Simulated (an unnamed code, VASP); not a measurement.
**One calculation of Y3Nb, two programs**

```
Y Nb
1.0
     4.78191    0.00000    0.00000
     0.00000    4.78191    0.00000
     0.00000    0.00000    4.78191
Y Nb
3 1
Direct
  0.00000 0.50000 0.50000
  0.50000 0.00000 0.50000
  0.50000 0.50000 0.00000
  0.00000 0.00000 0.00000
```

Alike in both runs: task relaxation of cell and atoms; functional PBE; k mesh 10 × 10 × 10; occupations gaussian, width 0.1 eV; no spin polarisation.

```csv
,VASP,unnamed code
version,VASP 6.6.1,unnamed code
potentials or method,"VASP PAW PBE potentials, release 64 (Y_sv, Nb_sv)","scalar-relativistic, plane waves, PAW"
plane-wave cutoff (eV),600,420
valence electrons in the cell,46,46
```

|  | VASP | unnamed code | unnamed code less VASP |
| --- | --- | --- | --- |
| gap on the k mesh at the Fermi level, each at its own relaxed structure (eV) | none | none | - |
| relaxed volume (Å³/atom) | 27.34 | 27.41 | +0.078 |
| relaxed length of the cell vector where the two differ most in proportion (Å) | 4.782 | 4.786 | +0.0045 |

A gap of «none» marks a metal or a gap that the smearing closes.

Noted on VASP's run: the relaxation stopped at its first step, so nothing moved.

Cost of the runs:

- unnamed code: 18 s of wall time on 1 thread of an Intel Xeon 6975P-C (Granite Rapids), started by `dft run input.yaml --threads 1 --pin off --max-ram 2560MiB --backend cpu --events-out ev --progress --plain --runs-dir out`.

Each time is that of a single run on a host shared with other jobs, which can slow it. The unnamed code's time covers its whole relaxation, of 4 steps. The unnamed code was a development build.
